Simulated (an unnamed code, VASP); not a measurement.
## PbS: VASP beside the unnamed code

Contents of INCAR:

```
PREC = Accurate ; ENCUT = 600
EDIFF = 1E-6 ; ISMEAR = -1
SIGMA = 0.05 ; LREAL = False
LASPH = True ; NELM = 100
ALGO = Normal ; ISIF = 3
LWAVE = False ; LCHARG = False
GGA = RP ; IVDW = 12
IBRION = 2 ; NSW = 60
EDIFFG = -0.01
```

Contents of KPOINTS:

```
regular mesh
0
Gamma
  8 8 8
```

The input POSCAR:

```
PbS
1.0
    2.1126617058      1.2197458045      3.4519162518
   -2.1126617058      1.2197458045      3.4519162518
    0.0000000000     -2.4394916091      3.4519162518
Pb S
1 1
Direct
    0.9805657800      0.9805657800      0.9805657800
    0.4750355500      0.4750355500      0.4750355500
```

Contents of input.yaml:

```yaml
crystal:
  lattice:
    - [2.1126617058, 1.2197458045, 3.4519162518]
    - [-2.1126617058, 1.2197458045, 3.4519162518]
    - [0.0, -2.4394916091, 3.4519162518]
  atoms:
    - { symbol: Pb, position: [0.98056578, 0.98056578, 0.98056578] }
    - { symbol: S, position: [0.47503555, 0.47503555, 0.47503555] }
hamiltonian:
  xc: rpbe
  pseudopotentials: { kind: paw }
  dispersion: d3bj
kpoints:
  mp_grid: { grid: [8, 8, 8] }
scf:
  occupations: { method: fermi_dirac, width: 0.05 }
output:
  forces: true
  stress: true
  eigenvalues: true
relax:
  f_tol: 0.01
  max_steps: 40
  cell: { stress_tol: 0.05 }
```

Alike in both runs: task relaxation of cell and atoms; functional RPBE; dispersion D3(BJ); k mesh 8 × 8 × 8; occupations fermi-dirac, width 0.05 eV; no spin polarisation.

|  | VASP | unnamed code |
| --- | --- | --- |
| version | VASP 6.6.1 | unnamed code |
| potentials or method | VASP PAW PBE potentials, release 64 (Pb_d, S) | unnamed-code PAW |
| plane-wave cutoff (eV) | 600 | 420 |
| valence electrons in the cell | 20 | 20 |

The unnamed code gave:

| Property | Result |
| --- | --- |
| gap on the k mesh at the Fermi level, each at its own relaxed structure (eV) | 0.44 |
| relaxed volume (Å³/atom) | 21.74 |
| relaxed cell length with the largest relative difference (Å) | 3.947 |

Problem. What did VASP give for the same quantities?

Solution. gap on the k mesh at the Fermi level, each at its own relaxed structure (eV): 0.44; relaxed volume (Å³/atom): 21.72; relaxed cell length with the largest relative difference (Å): 3.946.

VASP's potentials were made for PBE, not for RPBE.

Spin-orbit coupling is off throughout. Noted on VASP's run: the volume moved by over 15 %. Noted on the unnamed code's run: the volume moved by over 15 %; the plane-wave basis is chosen anew once the cell has moved, so the energies of steps on either side of that aren't comparable.

Run times:

- unnamed code: 36 s of wall time on 2 threads of an AMD EPYC (Zen 3), started by `dft run input.yaml --threads 2 --pin off --max-ram 5632MiB --backend cpu --events-out ev --progress --plain --runs-dir out`.

Each time is that of a single run on a host shared with other jobs, which can slow it. The unnamed code's time covers its whole relaxation, of 6 steps. The unnamed code was a development build. These times show the scale of the cost.
